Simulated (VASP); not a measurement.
Input of a VASP 6.6.1 run:

The input INCAR:

```
SYSTEM = AlC3
  PREC = Accurate
  ENCUT = 600
  EDIFF = 1E-6
  ISMEAR = 1
  SIGMA = 0.15
  LREAL = .False.
  LASPH = .True.
  NELM = 120
  ALGO = Normal
  ISIF = 2
  LWAVE = .False.
  LCHARG = .True.
  GGA = PE
  IVDW = 13
  LELF = .True.
  LVHAR = .True.
  NBANDS = 16
  GGA_COMPAT = .False.
```

KPOINTS

```
regular mesh
0
Gamma
  8 8 8
  0 0 0
```

The input POSCAR:

```
AlC3
1.0
    3.2399992118      0.0000000000      0.0000000000
    0.0000000000      3.2399992118      0.0000000000
    0.0000000000      0.0000000000      3.2399992118
Al C
1 3
Direct
    0.0000000000      0.0000000000      0.0000000000
    0.0000000000      0.5000000000      0.5000000000
    0.5000000000      0.0000000000      0.5000000000
    0.5000000000      0.5000000000      0.0000000000
```

Potentials or basis: VASP PAW PBE potentials, release 64 (Al, C).

Command:

```sh
$ cat potpaw_PBE.64/Al/POTCAR potpaw_PBE.64/C/POTCAR > POTCAR
$ mpirun -np 1 vasp_std > vasp.out
```

(1) What does it give for the pressure?

(2) Predict the dispersion energy per atom.

(3) Estimate the band gap on the k mesh.

## Answers

(1) -0.1 GPa.

(2) -0.276 eV.

(3) zero (an odd number of electrons rules out a gap without spin polarisation).

Caveat: an odd number of electrons without spin polarisation forces a metal; a magnetic or distorted state may lie lower.

The PBE+D4 single point behind this (4 atoms in its input) took 14 s of wall time on one MPI rank of Intel Xeon 8481C. The host was shared with other jobs, which can slow a run.
